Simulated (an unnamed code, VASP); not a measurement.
# Two plane-wave programs on Al2Si

```
Al Si
1.0
     3.25616    0.00000    0.00000
     0.00000    3.25616    0.00000
     0.00000    0.00000    5.36477
Al Si
2 1
Cartesian
  1.6281 1.6281 1.3768
  1.6281 1.6281 3.9880
  0.0000 0.0000 0.0000
```

Alike in both runs: functional PBE; k mesh 14 × 14 × 10; occupations tetrahedron; no spin polarisation.

The unnamed code relaxed the structure, and its values are those at the end. VASP's run is a single point on that final structure, the one shown.

|  | VASP | unnamed code |
| --- | --- | --- |
| version | VASP 6.6.1 | unnamed code |
| potentials or method | VASP PAW PBE potentials, release 64 (Al, Si) | scalar-relativistic, plane waves, PAW |
| plane-wave cutoff (eV) | 500 | 420 |
| valence electrons in the cell | 10 | 10 |

```csv
,VASP,unnamed code,unnamed code less VASP
gap on the k mesh at the Fermi level (eV),none,none,-
pressure (GPa),0.0,0.0,+0.03
```

A gap of «none» marks a metal or a gap that the smearing closes. The unnamed code's warnings: band table not solved further, forces under tetrahedra, tetrahedron derivatives may miss energy slope.

Cost of the runs:

|  | unnamed code | VASP |
| --- | --- | --- |
| wall time | 27 s | not given |
| run on | 1 thread | 1 core |
| processor | Arm Neoverse V1 | Intel Xeon 8259CL |
| launch command | `dft run input.yaml --threads 1 --pin off --max-ram 2560MiB --backend cpu --events-out ev --progress --plain --runs-dir out` | `mpirun -np 1 vasp_std > vasp.out` |

Each run was timed once on a shared host, so it is rough. The unnamed code's time covers its whole relaxation, of 4 steps. The unnamed code was a development build.
